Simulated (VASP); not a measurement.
Here is a VASP 6.6.1 calculation.

Contents of INCAR:

```
  PREC = Accurate
  ENCUT = 520
  EDIFF = 1E-7
  ISMEAR = 0
  SIGMA = 0.1
  LREAL = F
  LASPH = T
  NELM = 100
  ALGO = Fast
  ISIF = 2
  LWAVE = F
  LCHARG = F
  LDIPOL = T
  IDIPOL = 3
  DIPOL = 0.5 0.5 0.327
  GGA = CA
  IBRION = 2
  NSW = 36
  EDIFFG = -0.025
```

The input KPOINTS:

```
Automatic mesh
0
Gamma
  4 5 1
```

Contents of POSCAR:

```
LiMg8
1.0
    6.2932257366      0.0000000000      0.0000000000
    0.0000000000      5.0388886594      0.0000000000
    0.0000000000      0.0000000000     19.0846137325
Mg Li
8 1
Selective dynamics
Direct
    0.0000000000      0.7500000000      0.2095929242  F F F
    0.5000000000      0.7500000000      0.2095929242  F F F
    0.2500000000      0.2500000000      0.2571887995  F F F
    0.7500000000      0.2500000000      0.2571887995  F F F
    0.2500000000      0.7500000000      0.3565915112  F F F
    0.7500000000      0.7500000000      0.3565915112  F F F
    0.0000000000      0.2500000000      0.3974203428  F F F
    0.5000000000      0.2500000000      0.3974203428  F F F
    0.2500000000      0.6250000000      0.5019750727  F F T
```

Potentials or basis: VASP PAW LDA potentials, release 64 (Mg, Li_sv).

Run with:

```sh
$ cat potpaw_LDA.64/Mg/POTCAR potpaw_LDA.64/Li_sv/POTCAR > POTCAR
$ mpirun -np 1 vasp_std > vasp.out
```

(1) Estimate the energy gained by relaxing.

(2) Predict the band gap on the k mesh.

## Answers

(1) 3.3 meV/atom.

(2) zero (an odd number of electrons rules out a gap without spin polarisation).

The LDA relaxation behind this (9 atoms in its input) took 10 min of wall time on one MPI rank of virtual AMD Turin. The host was shared with other jobs, which can slow a run.
